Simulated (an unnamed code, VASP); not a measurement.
**Two plane-wave programs on Pd3I**

File INCAR:

```
SYSTEM = Pd3I
PREC = Accurate
ENCUT = 520
EDIFF = 1E-6
ISMEAR = -1
SIGMA = 0.05
LREAL = .False.
LASPH = .True.
NELM = 60
ALGO = Normal
ISIF = 2
LWAVE = .False.
LCHARG = .False.
GGA = PE
NBANDS = 26
```

The input KPOINTS:

```
Automatic mesh
0
Gamma
  9 9 9
  0 0 0
```

File POSCAR:

```
Pd3I
1.0
   -2.1031214165      2.1031214165      3.7967875946
    2.1031214165     -2.1031214165      3.7967875946
    2.1031214165      2.1031214165     -3.7967875946
I Pd
1 3
Direct
    0.0000000000      0.0000000000      0.0000000000
    0.5000000000      0.5000000000      0.0000000000
    0.2500000000      0.7500000000      0.5000000000
    0.7500000000      0.2500000000      0.5000000000
```

input.yaml

```yaml
crystal:
  lattice:
    - [-2.1031214165, 2.1031214165, 3.7967875946]
    - [2.1031214165, -2.1031214165, 3.7967875946]
    - [2.1031214165, 2.1031214165, -3.7967875946]
  atoms:
    - { symbol: I, position: [0.0, 0.0, 0.0] }
    - { symbol: Pd, position: [0.5, 0.5, 0.0] }
    - { symbol: Pd, position: [0.25, 0.75, 0.5] }
    - { symbol: Pd, position: [0.75, 0.25, 0.5] }
hamiltonian:
  xc: pbe
  pseudopotentials: { kind: paw }
kpoints:
  mp_grid: { grid: [9, 9, 9] }
scf:
  occupations: { method: fermi_dirac, width: 0.05 }
output:
  forces: true
  stress: true
  eigenvalues: true
```

Alike in both runs: task single point; functional PBE; k mesh 9 × 9 × 9; occupations fermi-dirac, width 0.05 eV; no spin polarisation.

|  | VASP | unnamed code |
| --- | --- | --- |
| version | VASP 6.6.1 | unnamed code |
| potentials or method | VASP PAW PBE potentials, release 64 (I, Pd) | unnamed-code PAW |
| plane-wave cutoff (eV) | 520 | 420 |
| valence electrons in the cell | 37 | 71 |

```tsv
	VASP	unnamed code	unnamed code less VASP
gap on the k mesh at the Fermi level (eV)	none	none	-
pressure (GPa)	7.8	7.9	+0.17
```

A gap of «none» marks a metal or a gap that the smearing closes. The functional is the same, so the differences come from potentials, cutoffs and numerics. VASP's potentials hold 37 valence electrons a cell and the unnamed code's 71, so a difference there can come from the potentials and not from the codes.

Neither program's run includes spin-orbit coupling.

Run times:

|  | VASP | unnamed code |
| --- | --- | --- |
| wall time | not given | 4.7 s |
| run on | 1 core | 2 threads |
| processor | Intel Xeon Platinum 8559C (Emerald Rapids) | Arm Neoverse V2 |
| launch command | `mpirun -np 1 vasp_std > vasp.out` | `dft run input.yaml --threads 2 --pin off --max-ram 5120MiB --backend cpu --events-out ev --progress --plain --runs-dir out` |

Each time is that of a single run on a shared host, so it is rough. A run may also have computed things that aren't shown. The unnamed code was a development build. These times show the scale of the cost.
